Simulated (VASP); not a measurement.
Wanted: the native input for a VASP 6.6.1 run.

```
Task                   : single point
Functional             : r2SCAN
Potentials or basis    : VASP PAW PBE potentials, release 64 (F, Sr_sv, Mn_pv)
Cutoff                 : 520 eV
k mesh                 : 5 × 5 × 5
Occupations            : fermi-dirac, width 0.1 eV
Spin                   : no spin polarisation
Hubbard terms          : Mn d U = 2.89 eV, J = 0.41 eV
Dipole correction      : no
LDAUTYPE               : 1
Hund's J               : 0.41
Further INCAR settings : ALGO = Normal; EDIFF = 1e-06; NBANDS = 40
```

Sr2MnF4:

```xyz
7
Lattice="0.0000 4.0761 0.0000 4.0761 0.0000 0.0000 2.0380 2.0380 -6.3257" Properties=species:S:1:pos:R:3 pbc="T T T"
F     2.0380    2.0380   -4.3900
F     4.0761    4.0761   -1.9357
F     2.0380    0.0000    0.0000
F     0.0000    2.0380    0.0000
Sr    2.0380    2.0380   -1.8597
Sr    4.0761    4.0761   -4.4659
Mn    0.0000    0.0000    0.0000
```

One way to write it, as run:

POSCAR

```
Sr2MnF4
1.0
    0.0000000000      4.0760843300      0.0000000000
    4.0760843300      0.0000000000      0.0000000000
    2.0380426700      2.0380426700     -6.3256546300
F Sr Mn
4 2 1
Direct
    0.1530000000      0.1530000000      0.6940000000
    0.8470000000      0.8470000000      0.3060000000
    0.0000000000      0.5000000000      0.0000000000
    0.5000000000      0.0000000000      0.0000000000
    0.3530000000      0.3530000000      0.2940000000
    0.6470000000      0.6470000000      0.7060000000
    0.0000000000      0.0000000000      0.0000000000
```

INCAR.step1

```
SYSTEM = Sr2MnF4
PREC     = Accurate       ! precision mode
ENCUT    = 520            ! plane-wave cutoff, eV
ISMEAR   = -1             ! smearing method
SIGMA    = 0.1            ! smearing width, eV
LREAL    = .FALSE.        ! projectors in reciprocal space
LASPH    = .TRUE.         ! aspherical terms in the spheres
NELM     = 150            ! most SCF steps
LMAXMIX  = 4              ! l up to which the mixer works
LDAU     = .TRUE.         ! DFT+U
LDAUTYPE = 1            
LDAUL    = -1 -1 2        ! shell
LDAUU    = 0 0 2.89       ! U, eV
LDAUJ    = 0 0 0.41     
NBANDS   = 40             ! bands
GGA      = PE             ! functional
ALGO     = Normal         ! electronic algorithm
EDIFF    = 1E-4           ! SCF threshold, eV
LWAVE    = .TRUE.         ! write WAVECAR
LCHARG   = .FALSE.        ! write CHGCAR
```

INCAR.step2

```
SYSTEM = Sr2MnF4
PREC     = Accurate       ! precision mode
ENCUT    = 520            ! plane-wave cutoff, eV
EDIFF    = 1E-6           ! SCF threshold, eV
ISMEAR   = -1             ! smearing method
SIGMA    = 0.1            ! smearing width, eV
LREAL    = .FALSE.        ! projectors in reciprocal space
LASPH    = .TRUE.         ! aspherical terms in the spheres
NELM     = 150            ! most SCF steps
ALGO     = Normal         ! electronic algorithm
ISIF     = 2              ! what is computed and relaxed
LWAVE    = .FALSE.        ! write WAVECAR
LCHARG   = .FALSE.        ! write CHGCAR
LMAXMIX  = 4              ! l up to which the mixer works
LDAU     = .TRUE.         ! DFT+U
LDAUTYPE = 1            
LDAUL    = -1 -1 2        ! shell
LDAUU    = 0 0 2.89       ! U, eV
LDAUJ    = 0 0 0.41     
LDAUPRINT= 1            
METAGGA  = R2SCAN         ! meta-GGA
LMIXTAU  = .TRUE.       
NBANDS   = 40             ! bands
ISTART   = 1
```

KPOINTS

```
regular mesh
0
G
  5 5 5
  0 0 0
```

Potentials or basis: VASP PAW PBE potentials, release 64 (F, Sr_sv, Mn_pv).

Run with:

```bash
$ cat potpaw_PBE.64/F/POTCAR potpaw_PBE.64/Sr_sv/POTCAR potpaw_PBE.64/Mn_pv/POTCAR > POTCAR
$ cp INCAR.step1 INCAR
$ mpirun -np 1 vasp_std > vasp.out
$ cp INCAR.step2 INCAR
$ mpirun -np 1 vasp_std > vasp.out
```

Results of the run:

```
Pressure               : 5.1 GPa
Largest force          : 1.850 eV/Å
Band gap on the k mesh : zero (an odd number of electrons rules out a gap without spin polarisation)
```

Caveat: the cell stands under pressure; the PAW data sets were made with another functional, which shifts forces and pressure a little; an odd number of electrons without spin polarisation forces a metal; a magnetic or distorted state may lie lower; the run has no spin polarisation; U without spin polarisation on a metal has little footing.

Wall time 9.7 min on 1 thread of Intel Xeon 8259CL, on a shared host, peak memory 0.27 GiB.
